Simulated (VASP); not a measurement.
# P (Pm-3m) in VASP: further runs

P is run at these levels: LDA; tasks: single point.

Program: VASP 6.6.1. These are calculated values, not measurements. Logs are shortened: lines on timing, memory, paths and dates and some standing lists are left out, and cuts for length are marked.

## (1) The cell of the first run

Symmetry: Pm-3m, No. 221, cubic system. The conventional cell has a = 2.341 Å, b = 2.341 Å, c = 2.341 Å, α = 90.00°, β = 90.00°, γ = 90.00°. P (site symmetry m-3m) has 6 P at 2.34 Å within 3.1 Å.

This isn't the form of P at room conditions, which is orthorhombic.

## (2) Single point, LDA (12.84 Å³/atom)

INCAR reads:

```
SYSTEM = P
PREC = Accurate
ENCUT = 500
EDIFF = 1E-6
ISMEAR = -1
SIGMA = 0.1
LREAL = .False.
LASPH = .True.
NELM = 120
ALGO = Normal
ISIF = 2
LWAVE = .False.
LCHARG = .False.
GGA = CA
NBANDS = 8
GGA_COMPAT = .False.
```

KPOINTS reads:

```
Automatic mesh
0
Gamma
  15 15 15
  0 0 0
```

POSCAR reads:

```
P
1.0
    2.3414657387      0.0000000000      0.0000000000
    0.0000000000      2.3414657387      0.0000000000
    0.0000000000      0.0000000000      2.3414657387
P
1
Direct
    0.0000000000      0.0000000000      0.0000000000
```

Potentials or basis: VASP PAW LDA potentials, release 64 (P).

Command:

```console
> cat potpaw_LDA.64/P/POTCAR > POTCAR
> mpirun -np 1 vasp_std > vasp.out
```

OUTCAR:

```text
SYSTEM = P
   PREC = Accurate
   ENCUT = 500
   EDIFF = 1E-6
   ISMEAR = -1
   LREAL = .False.
   LASPH = .True.
   NELM = 120
   ISIF = 2
   GGA = CA

 ion  position               nearest neighbor table
   1  0.000  0.000  0.000-

  LATTYP: Found a simple cubic cell.
 ALAT       =     2.3414657387

  Lattice vectors:

 A1 = (   2.3414657387,   0.0000000000,   0.0000000000)
 A2 = (   0.0000000000,   2.3414657387,   0.0000000000)
 A3 = (   0.0000000000,   0.0000000000,   2.3414657387)

Analysis of symmetry for initial positions (statically):
=====================================================================
 Subroutine PRICEL returns:
 Original cell was already a primitive cell.

 Routine SETGRP: Setting up the symmetry group for a
 simple cubic supercell.

 Subroutine GETGRP returns: Found 48 space group operations
 (whereof 48 operations were pure point group operations)
 out of a pool of 48 trial point group operations.

The static configuration has the point symmetry O_h .

Analysis of symmetry for dynamics (positions and initial velocities):
=====================================================================
 Subroutine PRICEL returns:
 Original cell was already a primitive cell.

 Routine SETGRP: Setting up the symmetry group for a
 simple cubic supercell.

 Subroutine GETGRP returns: Found 48 space group operations
 (whereof 48 operations were pure point group operations)
 out of a pool of 48 trial point group operations.

The dynamic configuration has the point symmetry O_h .

 Subroutine INISYM returns: Found 48 space group operations
 (whereof 48 operations are pure point group operations),
 and found     1 'primitive' translations

----------------------------------------------------------------------------------------

                                     Primitive cell

  volume of cell :      12.8370

  direct lattice vectors                    reciprocal lattice vectors
     2.341465739  0.000000000  0.000000000     0.427082909  0.000000000  0.000000000
     0.000000000  2.341465739  0.000000000     0.000000000  0.427082909  0.000000000
     0.000000000  0.000000000  2.341465739     0.000000000  0.000000000  0.427082909

  length of vectors
     2.341465739  2.341465739  2.341465739     0.427082909  0.427082909  0.427082909

  position of ions in fractional coordinates (direct lattice)
     0.000000000  0.000000000  0.000000000

  ion indices of the primitive-cell ions
   primitive index   ion index
                 1           1

----------------------------------------------------------------------------------------

 KPOINTS: Automatic mesh

Automatic generation of k-mesh.
 Grid dimensions read from file:
 generate k-points for:   15   15   15

 Generating k-lattice:

  Cartesian coordinates                     Fractional coordinates (reciprocal lattice)
     0.028472194  0.000000000  0.000000000     0.066666667  0.000000000  0.000000000
     0.000000000  0.028472194  0.000000000     0.000000000  0.066666667  0.000000000
     0.000000000  0.000000000  0.028472194     0.000000000  0.000000000  0.066666667

  Length of vectors
     0.028472194  0.028472194  0.028472194

  Shift w.r.t. Gamma in fractional coordinates (k-lattice)
     0.000000000  0.000000000  0.000000000

 Subroutine IBZKPT returns following result:
 ===========================================

 Found    120 irreducible k-points:

 Following reciprocal coordinates:
            Coordinates               Weight
  0.000000  0.000000  0.000000      1.000000
  0.066667  0.000000  0.000000      6.000000
  0.133333  0.000000  0.000000      6.000000
  0.200000  0.000000  0.000000      6.000000
  0.266667  0.000000  0.000000      6.000000
  0.333333  0.000000  0.000000      6.000000
[... 16 lines left out ...]
  0.266667  0.200000  0.000000     24.000000
  0.333333  0.200000  0.000000     24.000000
 [... further k-points ...]
   k-points           NKPTS =    120   k-points in BZ     NKDIM =    120   number of bands    NBANDS=      8
   number of dos      NEDOS =    301   number of ions     NIONS =      1
   total plane-waves  NPLWV =   5832
   dimension x,y,z NGX =    18 NGY =   18 NGZ =   18
   dimension x,y,z NGXF=    36 NGYF=   36 NGZF=   36
   ions per type =               1
   NGX,Y,Z   is equivalent  to a cutoff of  12.78, 12.78, 12.78 a.u.
   NGXF,Y,Z  is equivalent  to a cutoff of  25.56, 25.56, 25.56 a.u.
 SYSTEM =  P
   PREC   = accura    normal or accurate (medium, high low for compatibility)
   ISTART =      0    job   : 0-new  1-cont  2-samecut
   ICHARG =      2    charge: 1-file 2-atom 10-const
   ISPIN  =      1    spin polarized calculation?
   LNONCOLLINEAR =      F non collinear calculations
   LSORBIT =      F    spin-orbit coupling
   LASPH  =      T    aspherical Exc in radial PAW
   ENCUT  =  500.0 eV  36.75 Ry    6.06 a.u.   4.27  4.27  4.27*2*pi/ulx,y,z
   NELM   =    120;   NELMIN=  2; NELMDL= -5     # of ELM steps
   EDIFF  = 0.1E-05   stopping-criterion for ELM
   LREAL  =      F    real-space projection
   EDIFFG = 0.1E-04   stopping-criterion for IOM
   NSW    =      0    number of steps for IOM
   IBRION =     -1    ionic relax: 0-MD 1-quasi-New 2-CG
   NFREE  =      0    steps in history (QN), initial steepest desc. (CG)
   ISIF   =      2    stress and relaxation
   ISYM   =      2    0-nonsym 1-usesym 2-fastsym
   POTIM  = 0.5000    time-step for ionic-motion
   TEBEG  =    0.0;   TEEND  =   0.0 temperature during run
   PSTRESS=    0.0 pullay stress
   NELECT =       5.0000    total number of electrons
   NUPDOWN=      -1.0000    fix difference up-down
   EMIN   =  10.00;   EMAX   =-10.00  energy-range for DOS
   EFERMI =   0.00;   METHOD = LEGACY
   ISMEAR =    -1;   SIGMA  =   0.10  broadening in eV -4-tet -1-fermi 0-gaus
   EFERMI_NEDOS =   21; number of points for ismear=-14 and -15
   IALGO  =     38    algorithm
   IMIX   =      4    mixing-type and parameters
     AMIX     =   0.40;   BMIX     =  1.00
     AMIX_MAG =   1.60;   BMIX_MAG =  1.00
  volume/ion in A,a.u.               =      12.84        86.63
  Fermi-wavevector in a.u.,A,eV,Ry     =   1.195576  2.259310 19.448180  1.429401
  Thomas-Fermi vector in A             =   2.331538
   LORBIT       =      0    0 simple, 1 ext, 2 COOP (PROOUT), +10 PAW based schemes
   GGA     = CA    functional components
   LHFCALC =     F    Hartree Fock is set to
   AEXX    =    0.0000 exact exchange contribution
   IVDW    =     0    specifies the selected vdW correction
   LEPSILON=     F    determine dielectric tensor
   LRPA    =     F    only Hartree local field effects (RPA)
 non-spin polarized calculation
  energy-cutoff  :      500.00
  volume of cell :       12.84
 maximum number of plane-waves:       341
 NGX is ok and might be reduce to    18

 number of electron       5.0000002 magnetization

 Free energy of the ion-electron system (eV)
  ---------------------------------------------------
  ext. energy  EPLUGINS =         0.00000000
  ---------------------------------------------------
  free energy    TOTEN  =        -6.00310717 eV

  energy without entropy =       -5.98931713  energy(sigma->0) =       -5.99621215

 E-fermi :  11.6060     XC(G=0): -11.9357

 val. band max:       11.5940612941   @ k =   0.2000   0.2000   0.1333
 cond. band min:      11.6131329956   @ k =   0.2000   0.2000   0.0000
 fundamental gap:      0.0190717014
 Fermi energy:        11.6060339364

 k-point     1 :       0.0000    0.0000    0.0000
  band No.  band energies     occupation
      1      -6.3135      2.00000
      2      17.1585      0.00000
      3      17.1585      0.00000
      4      17.1585      0.00000
      5      18.1495      0.00000
      6      18.1495      0.00000
      7      27.1248      0.00000
      8      37.5765      0.00000

 k-point     2 :       0.0667    0.0000    0.0000
  band No.  band energies     occupation
      1      -6.2016      2.00000
      2      14.9452      0.00000
      3      17.2480      0.00000
      4      17.2480      0.00000
      5      18.2387      0.00000
      6      20.2303      0.00000
      7      27.4957      0.00000
      8      36.7406      0.00000

 k-point     3 :       0.1333    0.0000    0.0000
  band No.  band energies     occupation
      1      -5.8670      2.00000
      2      12.3290      0.00145
      3      17.5144      0.00000
      4      17.5144      0.00000
      5      18.5014      0.00000
      6      22.3648      0.00000
      7      28.6622      0.00000
      8      34.8874      0.00000

 k-point     4 :       0.2000    0.0000    0.0000
  band No.  band energies     occupation
      1      -5.3134      2.00000
      2       9.8041      2.00000
      3      17.9493      0.00000
      4      17.9493      0.00000
      5      18.9204      0.00000
      6      24.0140      0.00000
      7      30.5408      0.00000
      8      32.7736      0.00000

 k-point     5 :       0.2667    0.0000    0.0000
  band No.  band energies     occupation
      1      -4.5490      2.00000
      2       7.4309      2.00000
      3      18.5342      0.00000
      4      18.5342      0.00000
      5      19.4614      0.00000
      6      25.3444      0.00000
      7      30.7201      0.00000
      8      30.7201      0.00000
[... 177 lines left out ...]
 k-point    22 :       0.2000    0.2000    0.0000
  band No.  band energies     occupation
      1      -4.3164      2.00000
      2       9.9463      2.00000
      3      11.6131      0.96452
      4      18.7313      0.00000
      5      22.2266      0.00000
      6      26.6790      0.00000
      7      28.8408      0.00000
      8      32.6616      0.00000

 k-point    23 :       0.2667    0.2000    0.0000
  band No.  band energies     occupation
      1      -3.5543      2.00000
      2       8.1880      2.00000
      3      11.6698      0.69144
      4      19.3088      0.00000
      5      22.4590      0.00000
      6      25.0832      0.00000
      7      30.6162      0.00000
      8      31.4181      0.00000

 k-point    24 :       0.3333    0.2000    0.0000
  band No.  band energies     occupation
      1      -2.6001      2.00000
      2       6.1158      2.00000
      3      12.3584      0.00108
      4      19.9920      0.00000
      5      21.5705      0.00000
      6      24.8314      0.00000
      7      29.6063      0.00000
      8      31.5871      0.00000

 [... further k-points ...]

------------------------ aborting loop because EDIFF is reached ----------------------------------------

  FORCE on cell =-STRESS in cart. coord.  units (eV):
  Direction    XX          YY          ZZ          XY          YZ          ZX
  --------------------------------------------------------------------------------------
  -------------------------------------------------------------------------------------
  Total        1.1123223      1.1123223      1.1123223      0.0000000      0.0000000     -0.0000000
  in kB      138.8282300    138.8282300    138.8282300      0.0000000      0.0000000     -0.0000000
  external PRESSURE =     138.8282300 kB  Pullay stress =       0.0000000 kB

 VOLUME and BASIS-vectors are now :
 -----------------------------------------------------------------------------
  energy-cutoff  :      500.00
  volume of cell :       12.84
      direct lattice vectors                 reciprocal lattice vectors
     2.341465739  0.000000000  0.000000000     0.427082909  0.000000000  0.000000000
     0.000000000  2.341465739  0.000000000     0.000000000  0.427082909  0.000000000
     0.000000000  0.000000000  2.341465739     0.000000000  0.000000000  0.427082909

 POSITION                                       TOTAL-FORCE (eV/Angst)
 -----------------------------------------------------------------------------------
      0.00000      0.00000      0.00000         0.000000      0.000000      0.000000
 -----------------------------------------------------------------------------------
    total drift:                                0.000000      0.000000      0.000000

  FREE ENERGIE OF THE ION-ELECTRON SYSTEM (eV)
  ---------------------------------------------------
  free  energy   TOTEN  =        -6.0031071687 eV

  energy  without entropy=       -5.9893171267  energy(sigma->0) =       -5.99621215
```

It took 12 s on 1 thread of Intel Xeon 8259CL, shared host; peak memory 0.11 GiB.

Results:

```
Free energy            : -6.0031 eV
Pressure               : 13.9 GPa
Band gap on the k mesh : zero (an odd number of electrons rules out a gap without spin polarisation)
```

Levels at points of the mesh, in eV from the Fermi level:
| k point | band 1 | band 2 | band 3 | band 4 | band 5 | band 6 |
| --- | --- | --- | --- | --- | --- | --- |
| (0.00, 0.00, 0.00) | -17.92 | 5.55 | 5.55 | 5.55 | 6.54 | 6.54 |

Caveat: the cell stands under pressure; an odd number of electrons without spin polarisation forces a metal; a magnetic or distorted state may lie lower.

[end of part 1 of 2]

The gap in the log of VASP goes by the Fermi energy; the results here count the filled bands.